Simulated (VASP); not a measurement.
# Ge2Sb (F-43m) in VASP: further runs

Ge2Sb is run at these levels: PBE+D4, PBE; tasks: single point.

Everything below comes from runs of VASP 6.6.1. Logs are shortened: lines on timing, memory, paths and dates and some standing lists are left out, and cuts for length are marked.

## 1. The cell of the first run

It takes space group F-43m (No. 216, cubic). Conventional cell: a = 6.729 Å, b = 6.729 Å, c = 6.729 Å, α = 90.00°, β = 90.00°, γ = 90.00°. Ge (site symmetry -43m) has 4 Ge at 2.91 Å and 4 Sb at 2.91 Å within 3.8 Å. Within 3.8 Å of Ge (site symmetry -43m) lie 4 Ge at 2.91 Å and 6 Sb at 3.36 Å. Sb (site symmetry -43m) has 10 Ge at 2.91 to 3.36 Å within 3.8 Å.

## 2. Single point, PBE+D4

The input, INCAR:

```
  PREC = Accurate
  ENCUT = 500
  EDIFF = 1E-6
  ISMEAR = 0
  SIGMA = 0.1
  LREAL = False
  LASPH = True
  NELM = 120
  ALGO = Normal
  ISIF = 2
  LWAVE = False
  LCHARG = True
  GGA = PE
  IVDW = 13
  LELF = True
  LVHAR = True
  NBANDS = 24
  GGA_COMPAT = False
```

The input, KPOINTS:

```
regular mesh
0
Gamma
  12 12 12
```

The input, POSCAR:

```
Ge2Sb
1.0
    0.0000000000      3.3647351787      3.3647351787
    3.3647351787      0.0000000000      3.3647351787
    3.3647351787      3.3647351787      0.0000000000
Ge Sb
2 1
Direct
    0.2500000000      0.2500000000      0.2500000000
    0.5000000000      0.5000000000      0.5000000000
    0.0000000000      0.0000000000      0.0000000000
```

Potentials or basis: VASP PAW PBE potentials, release 64 (Ge_d, Sb).

Started as:

```sh
> cat potpaw_PBE.64/Ge_d/POTCAR potpaw_PBE.64/Sb/POTCAR > POTCAR
> mpirun -np 1 vasp_std > vasp.out
```

OUTCAR:

```text
PREC = Accurate
   ENCUT = 500
   EDIFF = 1E-6
   ISMEAR = 0
   LREAL = False
   LASPH = True
   NELM = 120
   ISIF = 2
   GGA = PE
   IVDW = 13

 ion  position               nearest neighbor table
   1  0.250  0.250  0.250-   3 2.91   3 2.91   3 2.91   2 2.91   3 2.91   2 2.91   2 2.91   2 2.91

   2  0.500  0.500  0.500-   1 2.91   1 2.91   1 2.91   1 2.91
   3  0.000  0.000  0.000-   1 2.91   1 2.91   1 2.91   1 2.91

  LATTYP: Found a face centered cubic cell.
 ALAT       =     6.7294703574

  Lattice vectors:

 A1 = (   0.0000000000,   3.3647351787,   3.3647351787)
 A2 = (   3.3647351787,   0.0000000000,   3.3647351787)
 A3 = (   3.3647351787,   3.3647351787,   0.0000000000)

Analysis of symmetry for initial positions (statically):
=====================================================================
 Subroutine PRICEL returns:
 Original cell was already a primitive cell.

 Routine SETGRP: Setting up the symmetry group for a
 face centered cubic supercell.

 Subroutine GETGRP returns: Found 24 space group operations
 (whereof 24 operations were pure point group operations)
 out of a pool of 48 trial point group operations.

The static configuration has the point symmetry T_d .

Analysis of symmetry for dynamics (positions and initial velocities):
=====================================================================
 Subroutine PRICEL returns:
 Original cell was already a primitive cell.

 Routine SETGRP: Setting up the symmetry group for a
 face centered cubic supercell.

 Subroutine GETGRP returns: Found 24 space group operations
 (whereof 24 operations were pure point group operations)
 out of a pool of 48 trial point group operations.

The dynamic configuration has the point symmetry T_d .

 Subroutine INISYM returns: Found 24 space group operations
 (whereof 24 operations are pure point group operations),
 and found     1 'primitive' translations

----------------------------------------------------------------------------------------

                                     Primitive cell

  volume of cell :      76.1873

  direct lattice vectors                    reciprocal lattice vectors
     0.000000000  3.364735179  3.364735179    -0.148600105  0.148600105  0.148600105
     3.364735179  0.000000000  3.364735179     0.148600105 -0.148600105  0.148600105
     3.364735179  3.364735179  0.000000000     0.148600105  0.148600105 -0.148600105

  length of vectors
     4.758454124  4.758454124  4.758454124     0.257382931  0.257382931  0.257382931

  position of ions in fractional coordinates (direct lattice)
     0.250000000  0.250000000  0.250000000
     0.500000000  0.500000000  0.500000000
     0.000000000  0.000000000  0.000000000

  ion indices of the primitive-cell ions
   primitive index   ion index
                 1           1
                 2           2
                 3           3

----------------------------------------------------------------------------------------

 KPOINTS: regular mesh

Automatic generation of k-mesh.
 Grid dimensions read from file:
 generate k-points for:   12   12   12

 Generating k-lattice:

  Cartesian coordinates                     Fractional coordinates (reciprocal lattice)
    -0.012383342  0.012383342  0.012383342     0.083333333  0.000000000  0.000000000
     0.012383342 -0.012383342  0.012383342     0.000000000  0.083333333  0.000000000
     0.012383342  0.012383342 -0.012383342     0.000000000  0.000000000  0.083333333

  Length of vectors
     0.021448578  0.021448578  0.021448578

  Shift w.r.t. Gamma in fractional coordinates (k-lattice)
     0.000000000  0.000000000  0.000000000

 Subroutine IBZKPT returns following result:
 ===========================================

 Found     72 irreducible k-points:

 Following reciprocal coordinates:
            Coordinates               Weight
  0.000000  0.000000  0.000000      1.000000
  0.083333  0.000000  0.000000      8.000000
  0.166667  0.000000  0.000000      8.000000
  0.250000  0.000000  0.000000      8.000000
  0.333333  0.000000  0.000000      8.000000
  0.416667  0.000000  0.000000      8.000000
[... 16 lines left out ...]
  0.500000  0.166667  0.000000     24.000000
 -0.416667  0.166667  0.000000     24.000000
 [... further k-points ...]
   k-points           NKPTS =     72   k-points in BZ     NKDIM =     72   number of bands    NBANDS=     24
   number of dos      NEDOS =    301   number of ions     NIONS =      3
   total plane-waves  NPLWV =  46656
   dimension x,y,z NGX =    36 NGY =   36 NGZ =   36
   dimension x,y,z NGXF=    72 NGYF=   72 NGZF=   72
   ions per type =               2   1
   NGX,Y,Z   is equivalent  to a cutoff of  12.58, 12.58, 12.58 a.u.
   NGXF,Y,Z  is equivalent  to a cutoff of  25.15, 25.15, 25.15 a.u.
 SYSTEM =  unknown system
   PREC   = accura    normal or accurate (medium, high low for compatibility)
   ISTART =      0    job   : 0-new  1-cont  2-samecut
   ICHARG =      2    charge: 1-file 2-atom 10-const
   ISPIN  =      1    spin polarized calculation?
   LNONCOLLINEAR =      F non collinear calculations
   LSORBIT =      F    spin-orbit coupling
   LASPH  =      T    aspherical Exc in radial PAW
   ENCUT  =  500.0 eV  36.75 Ry    6.06 a.u.   8.68  8.68  8.68*2*pi/ulx,y,z
   NELM   =    120;   NELMIN=  2; NELMDL= -5     # of ELM steps
   EDIFF  = 0.1E-05   stopping-criterion for ELM
   LREAL  =      F    real-space projection
   EDIFFG = 0.1E-04   stopping-criterion for IOM
   NSW    =      0    number of steps for IOM
   IBRION =     -1    ionic relax: 0-MD 1-quasi-New 2-CG
   NFREE  =      0    steps in history (QN), initial steepest desc. (CG)
   ISIF   =      2    stress and relaxation
   ISYM   =      2    0-nonsym 1-usesym 2-fastsym
   POTIM  = 0.5000    time-step for ionic-motion
   TEBEG  =    0.0;   TEEND  =   0.0 temperature during run
   PSTRESS=    0.0 pullay stress
   NELECT =      33.0000    total number of electrons
   NUPDOWN=      -1.0000    fix difference up-down
   EMIN   =  10.00;   EMAX   =-10.00  energy-range for DOS
   EFERMI =   0.00;   METHOD = LEGACY
   ISMEAR =     0;   SIGMA  =   0.10  broadening in eV -4-tet -1-fermi 0-gaus
   EFERMI_NEDOS =   21; number of points for ismear=-14 and -15
   IALGO  =     38    algorithm
   IMIX   =      4    mixing-type and parameters
     AMIX     =   0.40;   BMIX     =  1.00
     AMIX_MAG =   1.60;   BMIX_MAG =  1.00
  volume/ion in A,a.u.               =      25.40       171.38
  Fermi-wavevector in a.u.,A,eV,Ry     =   1.238659  2.340727 20.875109  1.534277
  Thomas-Fermi vector in A             =   2.373176
   LORBIT       =      0    0 simple, 1 ext, 2 COOP (PROOUT), +10 PAW based schemes
   GGA     = PE    functional components
   LHFCALC =     F    Hartree Fock is set to
   AEXX    =    0.0000 exact exchange contribution
   IVDW    =    13    specifies the selected vdW correction
   LEPSILON=     F    determine dielectric tensor
   LRPA    =     F    only Hartree local field effects (RPA)
 non-spin polarized calculation
 Gauss-broadening in eV      SIGMA  =   0.10
  energy-cutoff  :      500.00
  volume of cell :       76.19
 maximum number of plane-waves:      1964
   NGX = 17   NGY = 17   NGZ = 17

 number of electron      33.0000032 magnetization

 Free energy of the ion-electron system (eV)
  ---------------------------------------------------
  ext. energy  EPLUGINS =         0.00000000
  ---------------------------------------------------
  free energy    TOTEN  =       -12.10083820 eV

  energy without entropy =      -12.09346525  energy(sigma->0) =      -12.09715173

 E-fermi :   5.8749     XC(G=0):  -9.8852

 val. band max:        5.8644995192   @ k =   0.5000   0.0833   0.0000
 cond. band min:       5.8851579643   @ k =  -0.3333   0.5000   0.1667
 fundamental gap:      0.0206584450
 Fermi energy:         5.8748819731

 k-point     1 :       0.0000    0.0000    0.0000
  band No.  band energies     occupation
      1     -18.9814      2.00000
      2     -18.9814      2.00000
      3     -18.9814      2.00000
      4     -18.9732      2.00000
      5     -18.9732      2.00000
      6     -18.9038      2.00000
[... 16 lines left out ...]
     23      11.1165      0.00000
     24      11.1165      0.00000

 k-point     2 :       0.0833    0.0000    0.0000
  band No.  band energies     occupation
      1     -18.9821      2.00000
      2     -18.9821      2.00000
      3     -18.9812      2.00000
      4     -18.9724      2.00000
      5     -18.9724      2.00000
      6     -18.9041      2.00000
[... 16 lines left out ...]
     23      11.4973      0.00000
     24      11.4973      0.00000

 k-point     3 :       0.1667    0.0000    0.0000
  band No.  band energies     occupation
      1     -18.9834      2.00000
      2     -18.9834      2.00000
      3     -18.9805      2.00000
      4     -18.9709      2.00000
      5     -18.9709      2.00000
      6     -18.9049      2.00000
[... 16 lines left out ...]
     23      12.3923      0.00000
     24      12.3923      0.00000

 k-point     4 :       0.2500    0.0000    0.0000
  band No.  band energies     occupation
      1     -18.9847      2.00000
      2     -18.9847      2.00000
      3     -18.9796      2.00000
      4     -18.9695      2.00000
      5     -18.9695      2.00000
      6     -18.9060      2.00000
[... 16 lines left out ...]
     23      13.5075      0.00000
     24      13.5075      0.00000

 k-point     5 :       0.3333    0.0000    0.0000
  band No.  band energies     occupation
      1     -18.9856      2.00000
      2     -18.9856      2.00000
      3     -18.9786      2.00000
      4     -18.9685      2.00000
      5     -18.9685      2.00000
      6     -18.9070      2.00000
[... 451 lines left out ...]
 k-point    22 :       0.4167    0.1667    0.0000
  band No.  band energies     occupation
      1     -18.9887      2.00000
      2     -18.9864      2.00000
      3     -18.9764      2.00000
      4     -18.9673      2.00000
      5     -18.9662      2.00000
      6     -18.9125      2.00000
[... 16 lines left out ...]
     23      12.6484      0.00000
     24      13.2666      0.00000

 k-point    23 :       0.5000    0.1667    0.0000
  band No.  band energies     occupation
      1     -18.9897      2.00000
      2     -18.9871      2.00000
      3     -18.9746      2.00000
      4     -18.9666      2.00000
      5     -18.9663      2.00000
      6     -18.9124      2.00000
[... 16 lines left out ...]
     23      13.1324      0.00000
     24      13.2793      0.00000

 k-point    24 :      -0.4167    0.1667    0.0000
  band No.  band energies     occupation
      1     -18.9898      2.00000
      2     -18.9874      2.00000
      3     -18.9738      2.00000
      4     -18.9668      2.00000
      5     -18.9661      2.00000
      6     -18.9119      2.00000
[... 16 lines left out ...]
     23      13.0593      0.00000
     24      14.0017      0.00000

 [... further k-points ...]

------------------------ aborting loop because EDIFF is reached ----------------------------------------

  DFT-D4 for vdW energy calculation

  Edisp (eV):   -1.17137

  FORCE on cell =-STRESS in cart. coord.  units (eV):
  Direction    XX          YY          ZZ          XY          YZ          ZX
  --------------------------------------------------------------------------------------
  -------------------------------------------------------------------------------------
  Total       1.16519     1.16519     1.16519    -0.00000     0.00000     0.00000
  in kB      24.50326    24.50326    24.50326    -0.00000     0.00000     0.00000
  external pressure =       24.50 kB  Pullay stress =        0.00 kB

 VOLUME and BASIS-vectors are now :
 -----------------------------------------------------------------------------
  energy-cutoff  :      500.00
  volume of cell :       76.19
      direct lattice vectors                 reciprocal lattice vectors
     0.000000000  3.364735179  3.364735179    -0.148600105  0.148600105  0.148600105
     3.364735179  0.000000000  3.364735179     0.148600105 -0.148600105  0.148600105
     3.364735179  3.364735179  0.000000000     0.148600105  0.148600105 -0.148600105

 POSITION                                       TOTAL-FORCE (eV/Angst)
 -----------------------------------------------------------------------------------
      1.68237      1.68237      1.68237         0.000000      0.000000     -0.000000
      3.36474      3.36474      3.36474        -0.000000     -0.000000      0.000000
      0.00000      0.00000      0.00000        -0.000000     -0.000000     -0.000000
 -----------------------------------------------------------------------------------
    total drift:                                0.000000      0.000000      0.000000

  FREE ENERGIE OF THE ION-ELECTRON SYSTEM (eV)
  ---------------------------------------------------
  free  energy   TOTEN  =       -13.2722033514 eV

  energy  without entropy=      -13.2648304045  energy(sigma->0) =      -13.26851688
```

Wall time 2.2 min (1 thread of Intel Xeon (Emerald Rapids), shared host); peak memory 0.27 GiB.

What came out:

```
Free energy                : -13.2722 eV
Pressure                   : 2.5 GPa
Band gap on the k mesh     : zero (an odd number of electrons rules out a gap without spin polarisation)
Dispersion energy per atom : -0.390 eV
```

Caveat: spin-orbit coupling is left out, which moves the levels of the heavy elements; an odd number of electrons without spin polarisation forces a metal; a magnetic or distorted state may lie lower.

(Part 1 of 2 ends here.)

The gap in the log of VASP goes by the Fermi energy; the results here count the filled bands.